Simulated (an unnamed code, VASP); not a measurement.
## Two plane-wave programs on CsP2

```
Cs P
1.0
     5.80173    0.00000    0.00000
     0.00000    3.75881    0.00000
     0.00000    0.00000   10.10363
Cs P
2 4
Direct
  0.00000 0.50000 0.75000
  0.00000 0.50000 0.25000
  0.40262 0.24602 0.50000
  0.59738 0.75398 0.50000
  0.40262 0.75398 0.00000
  0.59738 0.24602 0.00000
```

Alike in both runs: functional PBE; k mesh 4 × 4 × 4; occupations gaussian, width 0.1 eV; no spin polarisation.

The unnamed code relaxed the structure, and its values are those at the end. VASP's run is a single point on that final structure, the one shown.

```csv
,VASP,unnamed code
version,VASP 6.6.1,unnamed code
potentials or method,"VASP PAW PBE potentials, release 64 (Cs_sv, P)","scalar-relativistic, plane waves, PAW"
plane-wave cutoff (eV),520,420
valence electrons in the cell,38,38
```

|  | VASP | unnamed code | unnamed code less VASP |
| --- | --- | --- | --- |
| gap on the k mesh at the Fermi level (eV) | none | none | - |
| pressure (GPa) | 0.0 | 0.0 | +0.04 |
| rms of the force components (eV/Å) | 0.015 | 0.007 | -0.0081 |

A gap of «none» marks a metal or a gap that the smearing closes.

The k mesh is coarse, so the values compare programs but aren't converged. Neither program's run includes spin-orbit coupling.

Cost of the runs:

- unnamed code: 260 s of wall time on 1 thread of an Arm Neoverse V1, started by `dft run input.yaml --threads 1 --pin off --max-ram 2560MiB --backend cpu --events-out ev --progress --plain --runs-dir out`.

Each time is that of a single run on a shared host, so it is rough. The unnamed code's time covers its whole relaxation, of 27 steps. The unnamed code was a development build. These times show the scale of the cost.
